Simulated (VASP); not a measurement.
Al15N15O (a cell with a defect): single point with PBE

Al15N15O (a cell with a defect):

```xyz
31
Lattice="6.2595 0.0000 0.0000 -3.1298 5.4209 0.0000 0.0000 0.0000 10.0348" Properties=species:S:1:pos:R:3 pbc="T T T"
Al    1.5595    0.9066    2.5318
Al    1.5365    0.9201    7.5139
Al   -0.0055    1.8101    9.9603
Al    0.0067    3.5939    2.5882
Al   -1.5263    4.4813    4.9855
Al   -0.0052    3.5839    7.4779
Al   -1.5639    4.5201   10.0522
Al    4.7153    0.9076    2.5879
Al    3.1814    1.7920    4.9854
Al    4.7180    0.9227    7.4779
Al    3.1280    1.8050   10.0520
Al    3.1203    3.6192    2.5237
Al    1.5147    4.5462    4.9907
Al    3.1181    3.6211    7.4953
Al    1.5494    4.5264   10.0357
O     1.6774    0.8394    4.3476
N     0.0232    1.7936    1.8710
N     1.5793    0.8952    9.4544
N     0.0136    1.7989    7.1525
N    -0.0080    3.7098    4.3919
N    -1.5637    4.5085    1.9124
N    -0.0239    3.6524    9.4417
N    -1.5639    4.5272    6.9051
N     4.6080    0.8618    4.3917
N     3.1377    1.8095    1.9122
N     4.6493    0.9047    9.4415
N     3.1226    1.8015    6.9053
N     3.1092    3.6258    4.4136
N     1.5826    4.5068    1.8845
N     3.1164    3.6217    9.4219
N     1.5692    4.5142    6.9434
```

```json
{
  "Program": "VASP 6.6.1",
  "Task": "single point",
  "Functional": "PBE",
  "Potentials or basis": "VASP PAW PBE potentials, release 64 (Al, O, N)",
  "Cutoff": "520 eV",
  "k mesh": "1 × 1 × 1, shifted",
  "Occupations": "gaussian, width 0.01 eV",
  "Spin": "no spin polarisation",
  "Dipole correction": "no",
  "Charge": "-2",
  "Further INCAR settings": "LREAL = Auto; ALGO = Normal; EDIFF = 1e-07; NBANDS = 84; NELECT = 128.0"
}
```

```
Largest force : 0.284 eV/Å
```

Forces in eV/Å, atoms in the order of the input:
```
Al   0.077 -0.049  0.018
Al   0.155 -0.086  0.011
Al  -0.128  0.073 -0.009
Al   0.125 -0.053 -0.014
Al  -0.102  0.092  0.013
Al   0.113 -0.077 -0.011
Al  -0.120  0.083  0.000
Al   0.111 -0.087 -0.013
Al  -0.130  0.040  0.017
Al   0.123 -0.065 -0.010
Al  -0.133  0.057 -0.001
Al   0.087 -0.052  0.026
Al  -0.070  0.036  0.015
Al   0.160 -0.096  0.005
Al  -0.123  0.068  0.019
O    0.147 -0.091  0.016
N   -0.199  0.112  0.027
N    0.197 -0.113  0.044
N   -0.243  0.144 -0.027
N    0.123 -0.091 -0.017
N   -0.144  0.103 -0.029
N    0.205 -0.110 -0.027
N   -0.168  0.088  0.088
N    0.139 -0.054 -0.017
N   -0.156  0.085 -0.027
N    0.199 -0.121 -0.024
N   -0.170  0.100  0.086
N    0.103 -0.056 -0.018
N   -0.158  0.095 -0.005
N    0.175 -0.099 -0.006
N   -0.195  0.124 -0.131
```

Levels at points of the mesh, in eV from the Fermi level:
| k point | band 62 | band 63 | band 64 | band 65 | band 66 | band 67 |
| --- | --- | --- | --- | --- | --- | --- |
| (0.25, 0.25, 0.25) | -1.08 | -0.93 | -0.30 | 3.91 | 4.31 | 4.49 |

It took 2.7 min on 1 thread of Intel(R) Xeon(R) 6975P-C (Granite Rapids) (shared host), peak memory 0.47 GiB.

Caveat: the k points lie up to 0.58 Å⁻¹ apart; the cell carries a net charge on a neutralising background, which shifts energy and pressure; the cell is charged against a uniform background, so pressure and absolute levels hang on convention.
